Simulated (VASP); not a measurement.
# Ta (Im-3m) in VASP: elastic constants with LDA

Aim: the elastic constants of Ta with LDA.

Program: VASP 6.6.1. These are calculated values, not measurements. Logs are shortened: lines on timing, memory, paths and dates and some standing lists are left out, and cuts for length are marked.

## Step 1: The cell of the first run

Symmetry: Im-3m, No. 229, cubic system. The conventional cell has a = 3.253 Å, b = 3.253 Å, c = 3.253 Å, α = 90.00°, β = 90.00°, γ = 90.00°. Within 3.7 Å of Ta (site symmetry m-3m) lie 14 Ta at 2.82 to 3.25 Å.

## Step 2: Elastic constants, LDA

Contents of INCAR:

```
  PREC = Accurate
  ENCUT = 600
  EDIFF = 1E-8
  ISMEAR = 0
  SIGMA = 0.1
  LREAL = F
  LASPH = T
  NELM = 100
  ALGO = Normal
  ISIF = 3
  LWAVE = F
  LCHARG = T
  GGA = CA
  NBANDS = 12
  IBRION = 6
  NFREE = 2
  POTIM = 0.015
  NSW = 1
```

Contents of KPOINTS:

```
regular mesh
0
Gamma
  24 24 24
```

Contents of POSCAR:

```
Ta
1.0
   -1.6265705318      1.6265705318      1.6265705318
    1.6265705318     -1.6265705318      1.6265705318
    1.6265705318      1.6265705318     -1.6265705318
Ta
1
Direct
    0.0000000000      0.0000000000      0.0000000000
```

Potentials or basis: VASP PAW LDA potentials, release 64 (Ta_pv).

The run is started by

```
> cat potpaw_LDA.64/Ta_pv/POTCAR > POTCAR
> mpirun -np 1 vasp_std > vasp.out
```

OUTCAR:

```text
PREC = Accurate
   ENCUT = 600
   EDIFF = 1E-8
   ISMEAR = 0
   LREAL = F
   LASPH = T
   NELM = 100
   ISIF = 3
   GGA = CA
   IBRION = 6
   NFREE = 2
   POTIM = 0.015
   NSW = 1

 ion  position               nearest neighbor table
   1  0.000  0.000  0.000-

  LATTYP: Found a body centered cubic cell.
 ALAT       =     3.2531410636

  Lattice vectors:

 A1 = (  -1.6265705318,   1.6265705318,   1.6265705318)
 A2 = (   1.6265705318,  -1.6265705318,   1.6265705318)
 A3 = (   1.6265705318,   1.6265705318,  -1.6265705318)

Analysis of symmetry for initial positions (statically):
=====================================================================
 Subroutine PRICEL returns:
 Original cell was already a primitive cell.

 Routine SETGRP: Setting up the symmetry group for a
 body centered cubic supercell.

 Subroutine GETGRP returns: Found 48 space group operations
 (whereof 48 operations were pure point group operations)
 out of a pool of 48 trial point group operations.

The static configuration has the point symmetry O_h .

Analysis of symmetry for dynamics (positions and initial velocities):
=====================================================================
 Subroutine PRICEL returns:
 Original cell was already a primitive cell.

 Routine SETGRP: Setting up the symmetry group for a
 body centered cubic supercell.

 Subroutine GETGRP returns: Found 48 space group operations
 (whereof 48 operations were pure point group operations)
 out of a pool of 48 trial point group operations.

The dynamic configuration has the point symmetry O_h .

 Subroutine INISYM returns: Found 48 space group operations
 (whereof 48 operations are pure point group operations),
 and found     1 'primitive' translations

----------------------------------------------------------------------------------------

                                     Primitive cell

  volume of cell :      17.2139

  direct lattice vectors                    reciprocal lattice vectors
    -1.626570532  1.626570532  1.626570532     0.000000000  0.307395216  0.307395216
     1.626570532 -1.626570532  1.626570532     0.307395216  0.000000000  0.307395216
     1.626570532  1.626570532 -1.626570532     0.307395216  0.307395216  0.000000000

  length of vectors
     2.817302803  2.817302803  2.817302803     0.434722484  0.434722484  0.434722484

  position of ions in fractional coordinates (direct lattice)
     0.000000000  0.000000000  0.000000000

  ion indices of the primitive-cell ions
   primitive index   ion index
                 1           1

----------------------------------------------------------------------------------------

 KPOINTS: regular mesh

Automatic generation of k-mesh.
 Grid dimensions read from file:
 generate k-points for:   24   24   24

 Generating k-lattice:

  Cartesian coordinates                     Fractional coordinates (reciprocal lattice)
     0.000000000  0.012808134  0.012808134     0.041666667  0.000000000  0.000000000
     0.012808134  0.000000000  0.012808134     0.000000000  0.041666667  0.000000000
     0.012808134  0.012808134  0.000000000     0.000000000  0.000000000  0.041666667

  Length of vectors
     0.018113437  0.018113437  0.018113437

  Shift w.r.t. Gamma in fractional coordinates (k-lattice)
     0.000000000  0.000000000  0.000000000
[... 97 lines left out ...]
  ---------------------------------------------------
  free energy    TOTEN  =       -12.83161524 eV

  energy without entropy =      -12.82606990  energy(sigma->0) =      -12.82884257

------------------------ aborting loop because EDIFF is reached ----------------------------------------

  FORCE on cell =-STRESS in cart. coord.  units (eV):
  Direction    XX          YY          ZZ          XY          YZ          ZX
  --------------------------------------------------------------------------------------
  -------------------------------------------------------------------------------------
  Total        0.0952425      0.0952425      0.0952425     -0.0000000      0.0000000     -0.0000000
  in kB        8.8646701      8.8646701      8.8646701     -0.0000000      0.0000000     -0.0000000
  external PRESSURE =       8.8646701 kB  Pullay stress =       0.0000000 kB
[... 86 lines left out ...]
  FREE ENERGIE OF THE ION-ELECTRON SYSTEM (eV)
  ---------------------------------------------------
  free  energy   TOTEN  =       -12.8262064723 eV

  energy  without entropy=      -12.8206061624  energy(sigma->0) =      -12.82340632

[... ionic steps 4 to 12 ...]

--------------------------------------- Ionic step       13  -------------------------------------------

 number of electron      11.0000000 magnetization

------------------------ aborting loop because EDIFF is reached ----------------------------------------
[... 65 lines left out ...]
--------------------------------------- Ionic step       15  -------------------------------------------

 number of electron      11.0000000 magnetization

 Free energy of the ion-electron system (eV)
  ---------------------------------------------------
  ext. energy  EPLUGINS =         0.00000000
  ---------------------------------------------------
  free energy    TOTEN  =       -12.83161570 eV

  energy without entropy =      -12.82607036  energy(sigma->0) =      -12.82884303

 E-fermi :   5.7680     XC(G=0): -13.0275

 val. band max:        5.7606908681   @ k =  -0.3750   0.4167   0.0833
 cond. band min:       5.7687994893   @ k =  -0.4167  -0.4167   0.0417
 fundamental gap:      0.0081086212
 Fermi energy:         5.7679852270

 k-point     1 :       0.0000    0.0000    0.0000
  band No.  band energies     occupation
      1     -26.9398      2.00000
      2     -26.9398      2.00000
      3     -26.9398      2.00000
      4      -2.2294      2.00000
      5       6.4480      0.00000
      6       6.4481      0.00000
      7       6.4481      0.00000
      8       9.8707      0.00000
      9       9.8707      0.00000
     10      19.6231      0.00000
     11      21.0677      0.00000
     12      21.0677      0.00000
[... 331 lines left out ...]
 k-point    24 :       0.4583    0.0417    0.0000
  band No.  band energies     occupation
      1     -28.3122      2.00000
      2     -27.3896      2.00000
      3     -26.9606      2.00000
      4       1.2662      2.00000
      5       4.0799      2.00000
      6       7.5521      0.00000
      7       9.7604      0.00000
      8      10.9092      0.00000
      9      13.9887      0.00000
     10      18.1036      0.00000
     11      18.2556      0.00000
     12      19.6417      0.00000

 [... further k-points ...]

------------------------ aborting loop because EDIFF is reached ----------------------------------------

  FORCE on cell =-STRESS in cart. coord.  units (eV):
  Direction    XX          YY          ZZ          XY          YZ          ZX
  --------------------------------------------------------------------------------------
  -------------------------------------------------------------------------------------
  Total        0.0950848      0.0950848      0.0950848      0.0000000      0.0000000     -0.0000000
  in kB        8.8499918      8.8499918      8.8499918      0.0000000      0.0000000     -0.0000000
  external PRESSURE =       8.8499918 kB  Pullay stress =       0.0000000 kB
[... 16 lines left out ...]
  FREE ENERGIE OF THE ION-ELECTRON SYSTEM (eV)
  ---------------------------------------------------
  free  energy   TOTEN  =       -12.8316157040 eV

  energy  without entropy=      -12.8260703649  energy(sigma->0) =      -12.82884303

 INTERNAL STRAIN TENSORS FROM STRAINED CELLS
 ============================================

 INTERNAL STRAIN TENSOR FOR ION    1 for displacements in x,y,z  (eV/Angst):
          X           Y           Z          XY          YZ          ZX
  --------------------------------------------------------------------------------
  x     0.00000     0.00000    -0.00000    -0.00000     0.00000    -0.00000
  y    -0.00000    -0.00000     0.00000     0.00000    -0.00000     0.00000
  z     0.00000    -0.00000    -0.00000     0.00000     0.00000    -0.00000

 INTERNAL STRAIN TENSORS FROM DISPLACED ATOMS
 ============================================

 INTERNAL STRAIN TENSOR FOR ION    1 for displacements in x,y,z  (eV/Angst):
          X           Y           Z          XY          YZ          ZX
  --------------------------------------------------------------------------------
  x     0.00000     0.00000     0.00000     0.00000     0.00000     0.00000
  y     0.00000     0.00000     0.00000     0.00000     0.00000     0.00000
  z     0.00000     0.00000     0.00000     0.00000     0.00000     0.00000

 Eigenvectors and eigenvalues of the dynamical matrix
 ----------------------------------------------------

   1 f/i=    0.000000 THz     0.000000 2PiTHz    0.000000 cm-1     0.000000 meV
             X         Y         Z           dx          dy          dz
      0.000000  0.000000  0.000000     0.402739   -0.915315    0.000000

   2 f/i=    0.000000 THz     0.000000 2PiTHz    0.000000 cm-1     0.000000 meV
             X         Y         Z           dx          dy          dz
      0.000000  0.000000  0.000000    -0.915315   -0.402739    0.000000

   3 f/i=    0.000000 THz     0.000000 2PiTHz    0.000000 cm-1     0.000000 meV
             X         Y         Z           dx          dy          dz
      0.000000  0.000000  0.000000     0.000000    0.000000    1.000000

--------------------------------------------------------------------------------------------------------

 ELASTIC MODULI CONTR FROM IONIC RELAXATION (kBar)
 Direction    XX          YY          ZZ          XY          YZ          ZX
 --------------------------------------------------------------------------------
 XX           0.0000      0.0000      0.0000      0.0000      0.0000      0.0000
 YY           0.0000      0.0000      0.0000      0.0000      0.0000      0.0000
 ZZ           0.0000      0.0000      0.0000      0.0000      0.0000      0.0000
 XY           0.0000      0.0000      0.0000      0.0000      0.0000      0.0000
 YZ           0.0000      0.0000      0.0000      0.0000      0.0000      0.0000
 ZX           0.0000      0.0000      0.0000      0.0000      0.0000      0.0000
 --------------------------------------------------------------------------------

 TOTAL ELASTIC MODULI (kBar)
 Direction    XX          YY          ZZ          XY          YZ          ZX
 --------------------------------------------------------------------------------
 XX        3176.1992   1764.2351   1764.2351     -0.0000     -0.0000      0.0000
 YY        1764.2351   3176.1992   1764.2351     -0.0000     -0.0000     -0.0000
 ZZ        1764.2351   1764.2351   3176.1992      0.0000     -0.0000     -0.0000
 XY          -0.0000     -0.0000      0.0000    807.0393      0.0000      0.0000
 YZ          -0.0000     -0.0000     -0.0000      0.0000    807.0393      0.0000
 ZX           0.0000     -0.0000     -0.0000      0.0000      0.0000    807.0393
 --------------------------------------------------------------------------------
```

Wall time 29 min (1 thread of AMD EPYC 9R45 (Zen 5), shared host); peak memory 1.4 GiB.

Results:

```
Elastic constants C11, C12, C44 : 318, 176, 81 GPa
Voigt bulk modulus              : 223 GPa
```

Elastic tensor in Voigt notation (GPa, in the Cartesian axes of the cell as first typed):
```
318 176 176   0   0   0
176 318 176   0   0   0
176 176 318   0   0   0
  0   0   0  81   0   0
  0   0   0   0  81   0
  0   0   0   0   0  81
```

Clamped-ion elastic tensor (GPa):
```
318 176 176   0   0   0
176 318 176   0   0   0
176 176 318   0   0   0
  0   0   0  81   0   0
  0   0   0   0  81   0
  0   0   0   0   0  81
```

Caveat: spin-orbit coupling is left out, which moves the levels of the heavy elements.
